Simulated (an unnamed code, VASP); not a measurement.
## InP in VASP and in the unnamed code

```xyz
2
Lattice="0.0000 2.8356 3.0770 2.8356 0.0000 3.0770 2.8356 2.8356 0.0000" Properties=species:S:1:pos:R:3 pbc="T T T"
In    0.0000    0.0000    0.0000
P     1.4178    1.4178    1.5385
```

Change from the starting cell: epitaxial_xy strain -4.0%.

Alike in both runs: task single point; functional r2SCAN; k mesh 8 × 8 × 8; occupations fermi-dirac, width 0.02 eV; non-collinear spin, spin-orbit coupling.

|  | VASP | unnamed code |
| --- | --- | --- |
| version | VASP 6.6.1 | unnamed code |
| potentials or method | VASP PAW PBE potentials, release 64 (In_d, P) | plane waves, PAW |
| plane-wave cutoff (eV) | 520 | 500 |
| valence electrons in the cell | 18 | 18 |

The unnamed code gave:

```
pressure (GPa)                                                : 2.8
traceless stress, the component that is largest in VASP (GPa) : -2.81
```

Question: Estimate VASP's values.

Answer: Pressure (GPa): 2.7; traceless stress, the component that is largest in VASP (GPa): -2.83.

VASP's potentials were made for PBE, not for r2SCAN. The functional is the same, so the differences come from potentials, cutoffs and numerics.

Run times:

- unnamed code: 11 s of wall time on 1 NVIDIA H100 GPU, with 2 threads of an AMD EPYC 7R13 (Zen 3).

Each run was timed once on a shared host, so it is rough. A run may also have computed things that aren't shown. The unnamed code was a development build. These times show the scale of the cost.
